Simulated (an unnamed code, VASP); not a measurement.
## Two plane-wave programs on Al5Ni

```
CELL_PARAMETERS angstrom
-0.00440 -0.02692 3.96403
-1.97887 -5.88281 0.04387
7.73777 0.05900 -0.01200
ATOMIC_POSITIONS crystal
Al 0.00141 0.67774 0.41790
Al 0.00353 0.67726 0.91770
Al 0.99829 0.32272 0.08240
Al 0.99606 0.32246 0.58232
Al 0.50363 0.68528 0.17006
Al 0.50295 0.68536 0.67014
Al 0.00003 0.00007 0.24991
Al 0.00001 0.99998 0.75022
Al 0.49600 0.31481 0.32995
Al 0.49676 0.31446 0.82979
Ni 0.50736 0.99989 0.99990
Ni 0.49396 0.99997 0.49971
```

Change from the starting cell: cell x2, atoms moved at random (sigma 0.15 Å) and cell strained at random (1.5 %), then relaxed without symmetry.

Alike in both runs: functional PBE; k mesh 6 × 4 × 4; occupations gaussian, width 0.2 eV; no spin polarisation.

The unnamed code relaxed the structure, and its values are those at the end. VASP's run is a single point on that final structure, the one shown.

|  | VASP | unnamed code |
| --- | --- | --- |
| version | VASP 6.6.1 | unnamed code |
| potentials or method | VASP PAW PBE potentials, release 64 (Al, Ni), cutoff 520 eV | scalar-relativistic, plane waves, PAW |
| valence electrons in the cell | 50 | 66 |

|  | VASP | unnamed code | unnamed code less VASP |
| --- | --- | --- | --- |
| gap on the k mesh at the Fermi level (eV) | none | none | - |
| pressure (GPa) | 0.1 | 0.0 | -0.02 |
| rms of the force components (eV/Å) | 0.005 | 0.004 | -0.0016 |

A gap of «none» marks a metal or a gap that the smearing closes. With one functional, cell and mesh, what is left measures potentials, basis and numerics. VASP's potentials hold 50 valence electrons a cell and the unnamed code's 66, so a difference there can come from the potentials and not from the codes.

Run times:

- unnamed code: 6.1 min of wall time on 1 thread of an Intel Xeon at 2.5 GHz (Skylake/Cascade Lake), started by `dft run input.yaml --threads 1 --pin off --max-ram 2560MiB --backend cpu --events-out ev --progress --plain --runs-dir out`.

Each time is that of a single run on a shared host, so it is rough. The unnamed code's time covers its whole relaxation, of 5 steps. The unnamed code was a development build. These times show the scale of the cost.
